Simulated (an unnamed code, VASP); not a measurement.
## Two plane-wave programs on C

```
CELL_PARAMETERS angstrom
1.22805 -2.12706 0.00000
1.22805 2.12706 0.00000
0.00000 0.00000 7.17327
ATOMIC_POSITIONS crystal
C 0.08338 0.91662 0.75314
C 0.58338 0.41662 0.24686
C 0.91662 0.08338 0.24686
C 0.41662 0.58338 0.75314
```

Alike in both runs: task single point; functional PBE; k mesh 18 × 18 × 6; occupations fermi-dirac, width 0.05 eV; no spin polarisation.

|  | VASP | unnamed code |
| --- | --- | --- |
| version | VASP 6.6.1 | unnamed code |
| potentials or method | VASP PAW PBE potentials, release 64 (C) | scalar-relativistic, plane waves, PAW |
| plane-wave cutoff (eV) | 520 | 420 |
| valence electrons in the cell | 16 | 16 |

The unnamed code gave:

- gap on the k mesh at the Fermi level (eV): 0.02
- least direct gap on the mesh (eV): 0.02
- pressure (GPa): 3.7
- traceless stress, the component that is largest in VASP (GPa): -2.06
- rms of the force components (eV/Å): 0.015

What did VASP give for the same quantities?

gap on the k mesh at the Fermi level (eV): 0.02; least direct gap on the mesh (eV): 0.02; pressure (GPa): 4.2; traceless stress, the component that is largest in VASP (GPa): -2.58; rms of the force components (eV/Å): 0.015.

Atom by atom the forces differ by 0.000 eV/Å (rms over components).

How long it took:

|  | VASP | unnamed code |
| --- | --- | --- |
| wall time | not given | 9 s |
| run on | 1 core | 1 thread |
| processor | Intel Xeon Platinum 8375C (Ice Lake) | Arm Neoverse V1 |
| launch command | `mpirun -np 1 vasp_std > vasp.out` | `dft run input.yaml --threads 1 --pin off --max-ram 2560MiB --backend cpu --events-out ev --progress --plain --runs-dir out` |

Each time is that of a single run on a host shared with other jobs, which can slow it. A run may also have computed things that aren't shown. The unnamed code was a development build.
